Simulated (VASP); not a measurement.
# BaH (I4/mmm) in VASP: relaxation of cell and atoms with PBE

Aim: the relaxation of cell and atoms of BaH with PBE.

Program: VASP 6.6.1. These are calculated values, not measurements. Logs are shortened: lines on timing, memory, paths and dates and some standing lists are left out, and cuts for length are marked.

## Step 1: The cell of the first run

The typed cell holds 2 atoms: a = 4.108 Å, b = 4.108 Å, c = 4.108 Å, α = 119.99°, β = 119.99°, γ = 90.02°.

## Step 2: Relaxation of cell and atoms, PBE

INCAR

```
SYSTEM = BaH
ALGO     = Normal         ! electronic algorithm
EDIFF    = 1E-7           ! SCF threshold, eV
EDIFFG   = -0.001         ! ionic threshold
ENCUT    = 500            ! plane-wave cutoff, eV
GGA      = PE             ! functional
GGA_COMPAT= .FALSE.      
IBRION   = 2              ! ionic algorithm
ISIF     = 3              ! what is computed and relaxed
ISMEAR   = -1             ! smearing method
LASPH    = .TRUE.         ! aspherical terms in the spheres
LCHARG   = .FALSE.        ! write CHGCAR
LREAL    = .FALSE.        ! projectors in reciprocal space
LWAVE    = .FALSE.        ! write WAVECAR
NELM     = 120            ! most SCF steps
NELMIN   = 4            
NSW      = 80             ! ionic steps
PREC     = Accurate       ! precision mode
SIGMA    = 0.15           ! smearing width, eV
```

KPOINTS

```
k-points
0
G
  20 20 20
  0 0 0
```

POSCAR

```
BaH
1.0
   -2.0541866851      2.0541866851      2.9041680576
    2.0541866851     -2.0541866851      2.9041680576
    2.0541866851      2.0541866851     -2.9041680576
Ba H
1 1
Direct
    0.0000000000      0.0000000000      0.0000000000
    0.5000000000      0.5000000000      0.0000000000
```

Potentials or basis: VASP PAW PBE potentials, release 64 (Ba_sv, H).

On the command line:

```sh
> cat potpaw_PBE.64/Ba_sv/POTCAR potpaw_PBE.64/H/POTCAR > POTCAR
> mpirun -np 1 vasp_std > vasp.out
```

OUTCAR:

```text
SYSTEM = BaH
   EDIFF = 1E-7
   EDIFFG = -0.001
   ENCUT = 500
   GGA = PE
   IBRION = 2
   ISIF = 3
   ISMEAR = -1
   LASPH = .TRUE.
   LREAL = .FALSE.
   NELM = 120
   NELMIN = 4
   NSW = 80
   PREC = Accurate

 ion  position               nearest neighbor table
   1  0.000  0.000  0.000-
   2  0.500  0.500  0.000-

  LATTYP: Found a body centered tetragonal cell.
 ALAT       =     4.1083733702
 C/A-ratio  =     1.4137800029

  Lattice vectors:

 A1 = (  -2.0541866851,   2.0541866851,   2.9041680576)
 A2 = (   2.0541866851,  -2.0541866851,   2.9041680576)
 A3 = (   2.0541866851,   2.0541866851,  -2.9041680576)

Analysis of symmetry for initial positions (statically):
=====================================================================
 Subroutine PRICEL returns:
 Original cell was already a primitive cell.

 Routine SETGRP: Setting up the symmetry group for a
 body centered tetragonal supercell.

 Subroutine GETGRP returns: Found 16 space group operations
 (whereof 16 operations were pure point group operations)
 out of a pool of 16 trial point group operations.

The static configuration has the point symmetry D_4h.

Analysis of symmetry for dynamics (positions and initial velocities):
=====================================================================
 Subroutine PRICEL returns:
 Original cell was already a primitive cell.

 Routine SETGRP: Setting up the symmetry group for a
 body centered tetragonal supercell.

 Subroutine GETGRP returns: Found 16 space group operations
 (whereof 16 operations were pure point group operations)
 out of a pool of 16 trial point group operations.

The dynamic configuration has the point symmetry D_4h.

 Subroutine INISYM returns: Found 16 space group operations
 (whereof 16 operations are pure point group operations),
 and found     1 'primitive' translations

----------------------------------------------------------------------------------------

                                     Primitive cell

  volume of cell :      49.0187

  direct lattice vectors                    reciprocal lattice vectors
    -2.054186685  2.054186685  2.904168058     0.000000000  0.243405336  0.172166345
     2.054186685 -2.054186685  2.904168058     0.243405336  0.000000000  0.172166345
     2.054186685  2.054186685 -2.904168058     0.243405336  0.243405336  0.000000000

  length of vectors
     4.107743661  4.107743661  4.107743661     0.298139913  0.298139913  0.344227127

  position of ions in fractional coordinates (direct lattice)
     0.000000000  0.000000000  0.000000000
     0.500000000  0.500000000  0.000000000

  ion indices of the primitive-cell ions
   primitive index   ion index
                 1           1
                 2           2

----------------------------------------------------------------------------------------

 KPOINTS: k-points

Automatic generation of k-mesh.
 Grid dimensions read from file:
 generate k-points for:   20   20   20

 Generating k-lattice:

  Cartesian coordinates                     Fractional coordinates (reciprocal lattice)
     0.000000000  0.012170267  0.008608317     0.050000000  0.000000000  0.000000000
     0.012170267  0.000000000  0.008608317     0.000000000  0.050000000  0.000000000
     0.012170267  0.012170267  0.000000000     0.000000000  0.000000000  0.050000000

  Length of vectors
     0.014906996  0.014906996  0.017211356

  Shift w.r.t. Gamma in fractional coordinates (k-lattice)
     0.000000000  0.000000000  0.000000000

 Subroutine IBZKPT returns following result:
 ===========================================

 Found    641 irreducible k-points:

 Following reciprocal coordinates:
            Coordinates               Weight
  0.000000  0.000000  0.000000      1.000000
  0.050000 -0.000000  0.000000      8.000000
  0.100000 -0.000000  0.000000      8.000000
  0.150000 -0.000000  0.000000      8.000000
  0.200000 -0.000000  0.000000      8.000000
  0.250000 -0.000000  0.000000      8.000000
[... 16 lines left out ...]
 -0.400000  0.050000 -0.000000     16.000000
 -0.350000  0.050000 -0.000000     16.000000
 [... further k-points ...]
   k-points           NKPTS =    641   k-points in BZ     NKDIM =    641   number of bands    NBANDS=      9
   number of dos      NEDOS =    301   number of ions     NIONS =      2
   total plane-waves  NPLWV =  27000
   dimension x,y,z NGX =    30 NGY =   30 NGZ =   30
   dimension x,y,z NGXF=    60 NGYF=   60 NGZF=   60
   ions per type =               1   1
   NGX,Y,Z   is equivalent  to a cutoff of  12.14, 12.14, 12.14 a.u.
   NGXF,Y,Z  is equivalent  to a cutoff of  24.28, 24.28, 24.28 a.u.
 SYSTEM =  BaH
   PREC   = accura    normal or accurate (medium, high low for compatibility)
   ISTART =      0    job   : 0-new  1-cont  2-samecut
   ICHARG =      2    charge: 1-file 2-atom 10-const
   ISPIN  =      1    spin polarized calculation?
   LNONCOLLINEAR =      F non collinear calculations
   LSORBIT =      F    spin-orbit coupling
   LASPH  =      T    aspherical Exc in radial PAW
   ENCUT  =  500.0 eV  36.75 Ry    6.06 a.u.   7.49  7.49  7.49*2*pi/ulx,y,z
   NELM   =    120;   NELMIN=  4; NELMDL= -5     # of ELM steps
   EDIFF  = 0.1E-06   stopping-criterion for ELM
   LREAL  =      F    real-space projection
   EDIFFG = -.1E-02   stopping-criterion for IOM
   NSW    =     80    number of steps for IOM
   IBRION =      2    ionic relax: 0-MD 1-quasi-New 2-CG
   NFREE  =      1    steps in history (QN), initial steepest desc. (CG)
   ISIF   =      3    stress and relaxation
   ISYM   =      2    0-nonsym 1-usesym 2-fastsym
   POTIM  = 0.5000    time-step for ionic-motion
   TEBEG  =    0.0;   TEEND  =   0.0 temperature during run
   PSTRESS=    0.0 pullay stress
   NELECT =      11.0000    total number of electrons
   NUPDOWN=      -1.0000    fix difference up-down
   EMIN   =  10.00;   EMAX   =-10.00  energy-range for DOS
   EFERMI =   0.00;   METHOD = LEGACY
   ISMEAR =    -1;   SIGMA  =   0.15  broadening in eV -4-tet -1-fermi 0-gaus
   EFERMI_NEDOS =   21; number of points for ismear=-14 and -15
   IALGO  =     38    algorithm
   IMIX   =      4    mixing-type and parameters
     AMIX     =   0.40;   BMIX     =  1.00
     AMIX_MAG =   1.60;   BMIX_MAG =  1.00
  volume/ion in A,a.u.               =      24.51       165.40
  Fermi-wavevector in a.u.,A,eV,Ry     =   0.994837  1.879969 13.465692  0.989700
  Thomas-Fermi vector in A             =   2.126816
   LORBIT       =      0    0 simple, 1 ext, 2 COOP (PROOUT), +10 PAW based schemes
   GGA     = PE    functional components
   LHFCALC =     F    Hartree Fock is set to
   AEXX    =    0.0000 exact exchange contribution
   IVDW    =     0    specifies the selected vdW correction
   LEPSILON=     F    determine dielectric tensor
   LRPA    =     F    only Hartree local field effects (RPA)
 conjugate gradient relaxation of ions
 non-spin polarized calculation
  energy-cutoff  :      500.00
  volume of cell :       49.02
 maximum number of plane-waves:      1267
 NGX is ok and might be reduce to    30

--------------------------------------- Ionic step        1  -------------------------------------------

 number of electron      11.0000001 magnetization

 Free energy of the ion-electron system (eV)
  ---------------------------------------------------
  ext. energy  EPLUGINS =         0.00000000
  ---------------------------------------------------
  free energy    TOTEN  =        -5.85034665 eV

  energy without entropy =       -5.73283285  energy(sigma->0) =       -5.79158975

------------------------ aborting loop because EDIFF is reached ----------------------------------------

  FORCE on cell =-STRESS in cart. coord.  units (eV):
  Direction    XX          YY          ZZ          XY          YZ          ZX
  --------------------------------------------------------------------------------------
  -------------------------------------------------------------------------------------
  Total        0.1441912      0.1441912      0.1467481      0.0000000      0.0000000      0.0000000
  in kB        4.7128942      4.7128942      4.7964662      0.0000000      0.0000000      0.0000000
  external PRESSURE =       4.7407515 kB  Pullay stress =       0.0000000 kB
[... 129 lines left out ...]
  energy  without entropy=       -5.7331323864  energy(sigma->0) =       -5.79247631

--------------------------------------- Ionic step        5  -------------------------------------------

 number of electron      11.0000001 magnetization

 Free energy of the ion-electron system (eV)
  ---------------------------------------------------
  ext. energy  EPLUGINS =         0.00000000
  ---------------------------------------------------
  free energy    TOTEN  =        -5.85182162 eV

  energy without entropy =       -5.73313734  energy(sigma->0) =       -5.79247948

 E-fermi :   2.8470     XC(G=0):  -8.5168

 val. band max:        2.8465744204   @ k =   0.3500   0.3500   0.0000
 cond. band min:       2.8493512033   @ k =  -0.3000  -0.4000   0.2500
 fundamental gap:      0.0027767829
 Fermi energy:         2.8470126442

 k-point     1 :       0.0000    0.0000    0.0000
  band No.  band energies     occupation
      1     -25.7822      2.00000
      2     -10.5428      2.00000
      3     -10.5428      2.00000
      4     -10.5427      2.00000
      5      -2.2911      2.00000
      6       4.7669      0.00001
      7       4.7669      0.00001
      8       4.7678      0.00001
      9       6.7000      0.00000
[... 265 lines left out ...]
 k-point    24 :      -0.3500    0.0500   -0.0000
  band No.  band energies     occupation
      1     -25.6980      2.00000
      2     -11.3172      2.00000
      3     -10.6472      2.00000
      4     -10.6341      2.00000
      5      -0.7080      2.00000
      6       2.5174      1.80008
      7       4.5312      0.00003
      8       4.7115      0.00001
      9       6.6367      0.00000

 [... further k-points ...]
[... 5 lines left out ...]
  --------------------------------------------------------------------------------------
  -------------------------------------------------------------------------------------
  Total       -0.0004652     -0.0004652      0.0006568      0.0000000      0.0000000      0.0000000
  in kB       -0.0148963     -0.0148963      0.0210305      0.0000000      0.0000000      0.0000000
  external PRESSURE =      -0.0029207 kB  Pullay stress =       0.0000000 kB
[... 17 lines left out ...]
  FREE ENERGIE OF THE ION-ELECTRON SYSTEM (eV)
  ---------------------------------------------------
  free  energy   TOTEN  =        -5.8518216234 eV

  energy  without entropy=       -5.7331373379  energy(sigma->0) =       -5.79247948

 reached required accuracy - stopping structural energy minimisation
```

It took 11 min on 1 thread of Intel Xeon 8259CL, shared host; peak memory 0.46 GiB.

What came out:

```
Free energy                           : -5.8518 eV
Relaxed volume                        : 25.02 Å³/atom
Relaxed cell                          : a = 4.136 Å, b = 4.136 Å, c = 4.136 Å, α = 120.00°, β = 120.00°, γ = 90.01°
Space group after relaxing (to 0.1 Å) : Fm-3m (No. 225)
Energy gained by relaxing             : 0.7 meV/atom
Ionic steps                           : 5
Pressure after relaxing               : 0.0 GPa
Band gap on the k mesh                : zero (an odd number of electrons rules out a gap without spin polarisation)
```

The path:
```tsv
step	energy change (eV)	largest force (eV/Å)	pressure (GPa)	volume (Å³)
1	0.0000	0.0000	0.47	49.02
2	-0.0011	0.0000	0.23	49.53
3	-0.0015	0.0000	-0.01	50.06
4	-0.0015	0.0000	0.00	50.03
5	-0.0015	0.0000	0.00	50.03
```

Final structure:
```
Ba H
1.0
    -2.06816    2.06816    2.92440
     2.06816   -2.06816    2.92440
     2.06816    2.06816   -2.92440
Ba H
1 1
Cartesian
  0.0000 0.0000 0.0000
  2.0682 2.0682 0.0000
```

Caveat: spin-orbit coupling is left out, which moves the levels of the heavy elements; an odd number of electrons without spin polarisation forces a metal; a magnetic or distorted state may lie lower.
